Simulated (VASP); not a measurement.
Here is a VASP 6.6.1 calculation.

The input POSCAR:

```
CdS
1.0
    0.0509516710      2.9452741645      2.9452741645
    2.9452741645      0.0509516710      2.9452741645
    2.9452741645      2.9452741645      0.0509516710
Cd S
1 1
Direct
    0.0018407899      0.0018407899      0.0018407899
    0.2481592101      0.2481592101      0.2481592101
```

INCAR.step1

```
SYSTEM = CdS
  PREC = Accurate
  ENCUT = 500
  EDIFF = 1E-8
  ISMEAR = 0
  SIGMA = 0.01
  LREAL = .FALSE.
  LASPH = .TRUE.
  NELM = 100
  ALGO = Normal
  LWAVE = .TRUE.
  LCHARG = .FALSE.
  GGA = PS
```

INCAR.step2

```
SYSTEM = CdS
  PREC = Accurate
  ENCUT = 500
  EDIFF = 1E-8
  ISMEAR = 0
  SIGMA = 0.01
  LREAL = .FALSE.
  LASPH = .TRUE.
  NELM = 1
  ALGO = Exact
  LWAVE = .TRUE.
  LCHARG = .FALSE.
  GGA = PS
  NBANDS = 281
  LOPTICS = .TRUE.
  ISTART = 1
```

INCAR.step3

```
SYSTEM = CdS
  PREC = Accurate
  ENCUT = 500
  EDIFF = 1E-8
  ISMEAR = 0
  SIGMA = 0.01
  LREAL = .FALSE.
  LASPH = .TRUE.
  ALGO = EVGW0
  LWAVE = .FALSE.
  LCHARG = .FALSE.
  GGA = PS
  NELMGW = 1
  NBANDS = 281
  ENCUTGW = 180.0
  NOMEGA = 48
  PRECFOCK = Fast
  ISTART = 1
  NBANDSGW = 17
```

KPOINTS

```
Automatic mesh
0
G
  6 6 6
  0 0 0
```

Potentials or basis: VASP PAW PBE potentials, release 64 (Cd_GW, S_GW).

Launch:

```sh
$ cat potpaw_PBE.64/Cd_GW/POTCAR potpaw_PBE.64/S_GW/POTCAR > POTCAR
$ cp INCAR.step1 INCAR
$ mpirun -np 1 vasp_std > vasp.out
$ cp INCAR.step2 INCAR
$ mpirun -np 1 vasp_std > vasp.out
$ cp INCAR.step3 INCAR
$ mpirun -np 1 vasp_std > vasp.out
```

Predict the quasiparticle gap.

1.94 eV.

Predict the least direct quasiparticle gap.

1.94 eV.

Predict the least direct gap of the starting levels on the mesh.

0.95 eV.

What does it give for the band gap of the starting levels on the mesh?

0.95 eV.

Caveat: bands, screening cutoff and mesh are small and nothing is extrapolated, so the quasiparticle values aren't converged.

Timing: the VASP run behind this (2 atoms in its input) needed 4.4 h (wall time) on one MPI rank of Intel Xeon 8259CL. The host was shared with other jobs.
